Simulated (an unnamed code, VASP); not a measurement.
**HfO2 in VASP and in the unnamed code**

```xyz
3
Lattice="0.0000 2.3977 2.5575 2.7173 0.0000 2.5575 2.7173 2.3977 0.0000" Properties=species:S:1:pos:R:3 pbc="T T T"
Hf    0.0000    0.0000    0.0000
O     1.3587    1.1988    1.2788
O     4.0760    3.5965    3.8363
```

Change from the starting cell: strain +0.0625 x Voigt [1, -1, 0, 0, 0, 0], atoms carried along.

Alike in both runs: task single point; functional r2SCAN; k mesh 8 × 8 × 8; occupations gaussian, width 0.05 eV; no spin polarisation.

|  | VASP | unnamed code |
| --- | --- | --- |
| version | VASP 6.6.1 | unnamed code |
| potentials or method | VASP PAW PBE potentials, release 64 (Hf_pv, O) | scalar-relativistic, plane waves, PAW |
| plane-wave cutoff (eV) | 520 | 500 |
| valence electrons in the cell | 22 | 38 |

The unnamed code gave:

| Item | Value |
| --- | --- |
| gap on the k mesh at the Fermi level (eV) | 2.66 |
| least direct gap on the mesh (eV) | 3.13 |
| pressure (GPa) | -6.9 |
| traceless stress, the component that is largest in VASP (GPa) | 30.19 |

Q: Which values does VASP return?

A: gap on the k mesh at the Fermi level (eV): 2.65; least direct gap on the mesh (eV): 3.12; pressure (GPa): -10.6; traceless stress, the component that is largest in VASP (GPa): 30.63.

VASP's potentials were made for PBE, not for r2SCAN. The functional is the same, so the differences come from potentials, cutoffs and numerics. VASP's potentials hold 22 valence electrons a cell and the unnamed code's 38, so a difference there can come from the potentials and not from the codes.

Neither program's run includes spin-orbit coupling.

Time and hardware:

|  | VASP | unnamed code |
| --- | --- | --- |
| wall time | not given | 5.9 s |
| run on | 1 core | 1 thread |
| processor | AMD EPYC 9R45 (Zen 5) | Intel Xeon 6975P-C (Granite Rapids) |
| launch command | `mpirun -np 1 vasp_std > vasp.out` | `dft run input.yaml --threads 1 --pin off --max-ram 2560MiB --backend cpu --events-out ev --progress --plain --runs-dir out` |

Each time is that of a single run on a host shared with other jobs, which can slow it. A time includes anything else that the run computed. The unnamed code was a development build. These times show the scale of the cost.
